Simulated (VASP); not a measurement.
# Al: single point with PBE+D3(BJ)

System: Al, a slab with vacuum.

```xyz
19
Lattice="5.7276 0.0000 0.0000 4.2957 7.4403 0.0000 0.0000 0.0000 16.6765" Properties=species:S:1:pos:R:3 pbc="T T T"
Al    1.4319    0.8267    1.0000
Al    4.2957    0.8267    1.0000
Al    2.8638    3.3068    1.0000
Al    5.7276    3.3068    1.0000
Al    4.2957    5.7869    1.0000
Al    7.1595    5.7869    1.0000
Al   -0.7387    1.3624    3.4958
Al    2.3237    1.5134    3.2078
Al    1.0855    3.9247    3.1803
Al    3.8136    4.2828    4.1136
Al    2.4430    6.6133    3.7034
Al    5.2402    6.5916    3.2559
Al    0.4114    0.1757    5.8422
Al    2.9771    0.6895    5.6512
Al    1.5060    2.7872    5.2377
Al    4.5866    2.6354    5.9646
Al    2.5651    5.7163    6.2230
Al    5.6039    4.9968    5.6650
Al    6.5396    6.7606    7.7441
```

```
Program                : VASP 6.6.1
Task                   : single point
Functional             : PBE
Dispersion             : D3(BJ)
Potentials or basis    : VASP PAW PBE potentials, release 64 (Al)
Cutoff                 : 400 eV
k mesh                 : 3 × 2 × 1
Occupations            : fermi-dirac, width 0.1 eV
Spin                   : no spin polarisation
Dipole correction      : no
Further INCAR settings : ALGO = Normal; EDIFF = 1e-06; NBANDS = 44; NELMDL = -8
```

The largest force is 2.310 eV/Å. The band gap on the k mesh is zero (an odd number of electrons rules out a gap without spin polarisation) and the dispersion energy per atom is -0.227 eV.

Forces on the atoms (eV/Å):
```
Al  -0.498 -0.296 -0.777
Al  -0.168 -0.117 -0.030
Al   0.160  0.065  0.404
Al  -0.501 -0.194 -0.397
Al  -0.327 -0.257 -0.080
Al   0.019  0.010  0.375
Al   1.110  1.697  0.099
Al   0.454  0.093 -0.196
Al  -0.182  1.436 -0.723
Al  -0.809 -0.361 -1.429
Al  -0.630 -1.362 -0.980
Al   0.458 -0.366  0.398
Al  -0.709  0.190 -0.005
Al   0.487 -0.032  0.150
Al   0.100  0.002  2.308
Al   0.081 -0.175  0.347
Al   0.619 -0.820 -0.276
Al   0.960  0.697  0.631
Al  -0.626 -0.211  0.181
```

Levels at points of the mesh, in eV from the Fermi level:
| k point | band 24 | band 25 | band 26 | band 27 | band 28 | band 29 | band 30 | band 31 | band 32 | band 33 |
| --- | --- | --- | --- | --- | --- | --- | --- | --- | --- | --- |
| (0.00, 0.00, 0.00) | -1.14 | -0.68 | -0.60 | -0.37 | -0.20 | -0.04 | 0.09 | 0.44 | 0.51 | 0.75 |
| (0.00, 0.50, 0.00) | -1.56 | -1.15 | -0.73 | -0.60 | -0.43 | -0.29 | -0.19 | -0.06 | 0.62 | 0.65 |

It used 220 s of CPU time on 1 thread of Intel(R) Xeon(R) Processor (Emerald Rapids) (shared host).

Caveat: the k points lie up to 0.42 Å⁻¹ apart, too coarse for converged energies and pressures of a metal; the atoms stand as in a frame of molecular dynamics; there is no dipole correction, which matters where the two faces differ.
